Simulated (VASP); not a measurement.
# Sb3S2 (P4/mmm) in VASP: single point with PBE

Aim: the single point of Sb3S2 with PBE.

Program: VASP 6.6.1. These are calculated values, not measurements. Logs are shortened: lines on timing, memory, paths and dates and some standing lists are left out, and cuts for length are marked.

**1. The cell of the first run**

Symmetry: P4/mmm, No. 123, tetragonal system. The conventional cell has a = 5.775 Å, b = 5.775 Å, c = 4.758 Å, α = 90.00°, β = 90.00°, γ = 90.00°. Sb (site symmetry mmm) has 2 Sb at 2.89 Å and 4 S at 3.20 Å within 3.8 Å. Sb (site symmetry 4/mmm) has 4 Sb at 2.89 Å within 3.8 Å. S (site symmetry 4mm) has 2 S at 2.02 to 2.74 Å within 2.8 Å.

The cell was generated, and may not be a known phase.

**2. Single point, PBE**

File INCAR:

```
SYSTEM = Sb3S2
  PREC = Accurate
  ENCUT = 500
  EDIFF = 1E-6
  ISMEAR = 0
  SIGMA = 0.1
  LREAL = .False.
  LASPH = .True.
  NELM = 120
  ALGO = Normal
  ISIF = 2
  LWAVE = .False.
  LCHARG = .False.
  GGA = PE
  NBANDS = 36
  GGA_COMPAT = .False.
```

File KPOINTS:

```
Automatic mesh
0
Gamma
  8 8 8
  0 0 0
```

File POSCAR:

```
Sb3S2
1.0
    5.7747596655      0.0000000000      0.0000000000
    0.0000000000      5.7747596655      0.0000000000
    0.0000000000      0.0000000000      4.7582968273
Sb S
3 2
Direct
    0.5000000000      0.0000000000      0.5000000000
    0.0000000000      0.5000000000      0.5000000000
    0.0000000000      0.0000000000      0.5000000000
    0.5000000000      0.5000000000      0.2123302796
    0.5000000000      0.5000000000      0.7876697204
```

Potentials or basis: VASP PAW PBE potentials, release 64 (Sb_d_GW, S).

On the command line:

```bash
$ cat potpaw_PBE.64/Sb_d_GW/POTCAR potpaw_PBE.64/S/POTCAR > POTCAR
$ mpirun -np 1 vasp_std > vasp.out
```

OUTCAR:

```text
SYSTEM = Sb3S2
   PREC = Accurate
   ENCUT = 500
   EDIFF = 1E-6
   ISMEAR = 0
   LREAL = .False.
   LASPH = .True.
   NELM = 120
   ISIF = 2
   GGA = PE

 ion  position               nearest neighbor table
   1  0.500  0.000  0.500-   3 2.89   3 2.89
   2  0.000  0.500  0.500-   3 2.89   3 2.89
   3  0.000  0.000  0.500-   1 2.89   2 2.89   2 2.89   1 2.89
   4  0.500  0.500  0.212-   5 2.02   5 2.74
   5  0.500  0.500  0.788-   4 2.02   4 2.74

  LATTYP: Found a simple tetragonal cell.
 ALAT       =     5.7747596655
 C/A-ratio  =     0.8239817937

  Lattice vectors:

 A1 = (   5.7747596655,   0.0000000000,   0.0000000000)
 A2 = (   0.0000000000,   5.7747596655,   0.0000000000)
 A3 = (   0.0000000000,   0.0000000000,   4.7582968273)

Analysis of symmetry for initial positions (statically):
=====================================================================
 Subroutine PRICEL returns:
 Original cell was already a primitive cell.

 Routine SETGRP: Setting up the symmetry group for a
 simple tetragonal supercell.

 Subroutine GETGRP returns: Found 16 space group operations
 (whereof 16 operations were pure point group operations)
 out of a pool of 16 trial point group operations.

The static configuration has the point symmetry D_4h.

Analysis of symmetry for dynamics (positions and initial velocities):
=====================================================================
 Subroutine PRICEL returns:
 Original cell was already a primitive cell.

 Routine SETGRP: Setting up the symmetry group for a
 simple tetragonal supercell.

 Subroutine GETGRP returns: Found 16 space group operations
 (whereof 16 operations were pure point group operations)
 out of a pool of 16 trial point group operations.

The dynamic configuration has the point symmetry D_4h.

 Subroutine INISYM returns: Found 16 space group operations
 (whereof 16 operations are pure point group operations),
 and found     1 'primitive' translations

----------------------------------------------------------------------------------------

                                     Primitive cell

  volume of cell :     158.6790

  direct lattice vectors                    reciprocal lattice vectors
     5.774759666  0.000000000  0.000000000     0.173167380  0.000000000  0.000000000
     0.000000000  5.774759666  0.000000000     0.000000000  0.173167380  0.000000000
     0.000000000  0.000000000  4.758296827     0.000000000  0.000000000  0.210159231

  length of vectors
     5.774759666  5.774759666  4.758296827     0.173167380  0.173167380  0.210159231

  position of ions in fractional coordinates (direct lattice)
     0.500000000  0.000000000  0.500000000
     0.000000000  0.500000000  0.500000000
     0.000000000  0.000000000  0.500000000
     0.500000000  0.500000000  0.212330280
     0.500000000  0.500000000  0.787669720

  ion indices of the primitive-cell ions
   primitive index   ion index
                 1           1
                 2           2
                 3           3
                 4           4
                 5           5

----------------------------------------------------------------------------------------

 KPOINTS: Automatic mesh

Automatic generation of k-mesh.
 Grid dimensions read from file:
 generate k-points for:    8    8    8

 Generating k-lattice:

  Cartesian coordinates                     Fractional coordinates (reciprocal lattice)
     0.021645922  0.000000000  0.000000000     0.125000000  0.000000000  0.000000000
     0.000000000  0.021645922  0.000000000     0.000000000  0.125000000  0.000000000
     0.000000000  0.000000000  0.026269904     0.000000000  0.000000000  0.125000000

  Length of vectors
     0.021645922  0.021645922  0.026269904

  Shift w.r.t. Gamma in fractional coordinates (k-lattice)
     0.000000000  0.000000000  0.000000000

 Subroutine IBZKPT returns following result:
 ===========================================

 Found     75 irreducible k-points:

 Following reciprocal coordinates:
            Coordinates               Weight
  0.000000  0.000000  0.000000      1.000000
  0.125000  0.000000  0.000000      4.000000
  0.250000  0.000000  0.000000      4.000000
  0.375000  0.000000  0.000000      4.000000
  0.500000  0.000000  0.000000      2.000000
  0.125000  0.125000  0.000000      4.000000
[... 16 lines left out ...]
  0.375000  0.125000  0.125000     16.000000
  0.500000  0.125000  0.125000      8.000000
 [... further k-points ...]
   k-points           NKPTS =     75   k-points in BZ     NKDIM =     75   number of bands    NBANDS=     36
   number of dos      NEDOS =    301   number of ions     NIONS =      5
   total plane-waves  NPLWV =  63504
   dimension x,y,z NGX =    42 NGY =   42 NGZ =   36
   dimension x,y,z NGXF=    84 NGYF=   84 NGZF=   72
   ions per type =               3   2
   NGX,Y,Z   is equivalent  to a cutoff of  12.09, 12.09, 12.58 a.u.
   NGXF,Y,Z  is equivalent  to a cutoff of  24.18, 24.18, 25.16 a.u.
 SYSTEM =  Sb3S2
   PREC   = accura    normal or accurate (medium, high low for compatibility)
   ISTART =      0    job   : 0-new  1-cont  2-samecut
   ICHARG =      2    charge: 1-file 2-atom 10-const
   ISPIN  =      1    spin polarized calculation?
   LNONCOLLINEAR =      F non collinear calculations
   LSORBIT =      F    spin-orbit coupling
   LASPH  =      T    aspherical Exc in radial PAW
   ENCUT  =  500.0 eV  36.75 Ry    6.06 a.u.  10.53 10.53  8.68*2*pi/ulx,y,z
   NELM   =    120;   NELMIN=  2; NELMDL= -5     # of ELM steps
   EDIFF  = 0.1E-05   stopping-criterion for ELM
   LREAL  =      F    real-space projection
   EDIFFG = 0.1E-04   stopping-criterion for IOM
   NSW    =      0    number of steps for IOM
   IBRION =     -1    ionic relax: 0-MD 1-quasi-New 2-CG
   NFREE  =      0    steps in history (QN), initial steepest desc. (CG)
   ISIF   =      2    stress and relaxation
   ISYM   =      2    0-nonsym 1-usesym 2-fastsym
   POTIM  = 0.5000    time-step for ionic-motion
   TEBEG  =    0.0;   TEEND  =   0.0 temperature during run
   PSTRESS=    0.0 pullay stress
   NELECT =      57.0000    total number of electrons
   NUPDOWN=      -1.0000    fix difference up-down
   EMIN   =  10.00;   EMAX   =-10.00  energy-range for DOS
   EFERMI =   0.00;   METHOD = LEGACY
   ISMEAR =     0;   SIGMA  =   0.10  broadening in eV -4-tet -1-fermi 0-gaus
   EFERMI_NEDOS =   21; number of points for ismear=-14 and -15
   IALGO  =     38    algorithm
   IMIX   =      4    mixing-type and parameters
     AMIX     =   0.40;   BMIX     =  1.00
     AMIX_MAG =   1.60;   BMIX_MAG =  1.00
  volume/ion in A,a.u.               =      31.74       214.16
  Fermi-wavevector in a.u.,A,eV,Ry     =   1.163751  2.199170 18.426587  1.354316
  Thomas-Fermi vector in A             =   2.300297
   LORBIT       =      0    0 simple, 1 ext, 2 COOP (PROOUT), +10 PAW based schemes
   GGA     = PE    functional components
   LHFCALC =     F    Hartree Fock is set to
   AEXX    =    0.0000 exact exchange contribution
   IVDW    =     0    specifies the selected vdW correction
   LEPSILON=     F    determine dielectric tensor
   LRPA    =     F    only Hartree local field effects (RPA)
 non-spin polarized calculation
 Gauss-broadening in eV      SIGMA  =   0.10
  energy-cutoff  :      500.00
  volume of cell :      158.68
 maximum number of plane-waves:      4051
   NGX = 21   NGY = 21   NGZ = 17

 number of electron      56.9999981 magnetization

 Free energy of the ion-electron system (eV)
  ---------------------------------------------------
  ext. energy  EPLUGINS =         0.00000000
  ---------------------------------------------------
  free energy    TOTEN  =       -18.63889107 eV

  energy without entropy =      -18.62477920  energy(sigma->0) =      -18.63183513

 E-fermi :   3.3289     XC(G=0):  -8.7764

 val. band max:        3.3204781474   @ k =   0.5000   0.5000   0.5000
 cond. band min:       3.3290128345   @ k =   0.5000   0.2500   0.2500
 fundamental gap:      0.0085346871
 Fermi energy:         3.3288889451

 k-point     1 :       0.0000    0.0000    0.0000
  band No.  band energies     occupation
      1     -26.1007      2.00000
      2     -26.0742      2.00000
      3     -26.0571      2.00000
      4     -26.0350      2.00000
      5     -26.0096      2.00000
      6     -26.0096      2.00000
[... 28 lines left out ...]
     35       9.3629      0.00000
     36      10.0759      0.00000

 k-point     2 :       0.1250    0.0000    0.0000
  band No.  band energies     occupation
      1     -26.0976      2.00000
      2     -26.0730      2.00000
      3     -26.0560      2.00000
      4     -26.0355      2.00000
      5     -26.0096      2.00000
      6     -26.0096      2.00000
[... 28 lines left out ...]
     35       9.2052      0.00000
     36       9.3540      0.00000

 k-point     3 :       0.2500    0.0000    0.0000
  band No.  band energies     occupation
      1     -26.0917      2.00000
      2     -26.0691      2.00000
      3     -26.0529      2.00000
      4     -26.0370      2.00000
      5     -26.0096      2.00000
      6     -26.0096      2.00000
[... 28 lines left out ...]
     35       7.8679      0.00000
     36       8.8381      0.00000
[... 742 lines left out ...]
 k-point    23 :       0.3750    0.1250    0.1250
  band No.  band energies     occupation
      1     -26.0837      2.00000
      2     -26.0637      2.00000
      3     -26.0481      2.00000
      4     -26.0395      2.00000
      5     -26.0100      2.00000
      6     -26.0092      2.00000
[... 28 lines left out ...]
     35       8.4292      0.00000
     36       8.9297      0.00000

 k-point    24 :       0.5000    0.1250    0.1250
  band No.  band energies     occupation
      1     -26.0827      2.00000
      2     -26.0613      2.00000
      3     -26.0455      2.00000
      4     -26.0414      2.00000
      5     -26.0100      2.00000
      6     -26.0092      2.00000
[... 28 lines left out ...]
     35       8.2199      0.00000
     36       9.0975      0.00000

 [... further k-points ...]

------------------------ aborting loop because EDIFF is reached ----------------------------------------

  FORCE on cell =-STRESS in cart. coord.  units (eV):
  Direction    XX          YY          ZZ          XY          YZ          ZX
  --------------------------------------------------------------------------------------
  -------------------------------------------------------------------------------------
  Total       -0.0404865     -0.0404865     -0.3051110      0.0000000      0.0000000      0.0000000
  in kB       -0.4087907     -0.4087907     -3.0806973      0.0000000      0.0000000      0.0000000
  external PRESSURE =      -1.2994262 kB  Pullay stress =       0.0000000 kB

 VOLUME and BASIS-vectors are now :
 -----------------------------------------------------------------------------
  energy-cutoff  :      500.00
  volume of cell :      158.68
      direct lattice vectors                 reciprocal lattice vectors
     5.774759666  0.000000000  0.000000000     0.173167380  0.000000000  0.000000000
     0.000000000  5.774759666  0.000000000     0.000000000  0.173167380  0.000000000
     0.000000000  0.000000000  4.758296827     0.000000000  0.000000000  0.210159231

 POSITION                                       TOTAL-FORCE (eV/Angst)
 -----------------------------------------------------------------------------------
      2.88738      0.00000      2.37915         0.000000      0.000000     -0.000000
      0.00000      2.88738      2.37915         0.000000      0.000000     -0.000000
      0.00000      0.00000      2.37915         0.000000      0.000000     -0.000000
      2.88738      2.88738      1.01033         0.000000      0.000000     -0.149736
      2.88738      2.88738      3.74797         0.000000     -0.000000      0.149736
 -----------------------------------------------------------------------------------
    total drift:                                0.000000      0.000000     -0.000000

  FREE ENERGIE OF THE ION-ELECTRON SYSTEM (eV)
  ---------------------------------------------------
  free  energy   TOTEN  =       -18.6388910664 eV

  energy  without entropy=      -18.6247791971  energy(sigma->0) =      -18.63183513
```

It took 8.9 min on 1 thread of Intel Xeon Platinum 8259CL at 2.50GHz (Skylake/Cascade Lake), shared host; peak memory 0.5 GiB.

What came out:

```yaml
Free_energy: -18.6389 eV
Pressure: -0.1 GPa
Largest_force: 0.150 eV/Å
Band_gap_on_the_k_mesh: zero (an odd number of electrons rules out a gap without spin polarisation)
```

Forces in eV/Å, atoms in the order of the input:
```
Sb   0.000  0.000  0.000
Sb   0.000  0.000  0.000
Sb   0.000  0.000  0.000
S    0.000  0.000 -0.150
S    0.000  0.000  0.150
```

Stress tensor (GPa, compression positive):
```
-0.04  0.00  0.00
 0.00 -0.04  0.00
 0.00  0.00 -0.31
```

Levels at points of the mesh, in eV from the Fermi level:
```csv
k point,band 27,band 28,band 29,band 30,band 31,band 32
"(0.00, 0.00, 0.00)",-0.77,-0.77,0.30,1.07,1.07,2.47
"(0.50, 0.00, 0.00)",-0.74,0.02,0.23,0.69,0.91,1.95
"(0.50, 0.50, 0.00)",-0.13,-0.08,0.39,0.78,0.78,1.32
"(0.00, 0.00, 0.50)",-2.68,-2.47,-0.91,1.02,1.42,2.96
"(0.50, 0.00, 0.50)",-1.46,-1.19,-0.78,0.90,1.05,1.39
"(0.50, 0.50, 0.50)",-1.09,-0.01,-0.01,0.03,0.61,0.99
```

Caveat: spin-orbit coupling is left out, which moves the levels of the heavy elements; an odd number of electrons without spin polarisation forces a metal; a magnetic or distorted state may lie lower.
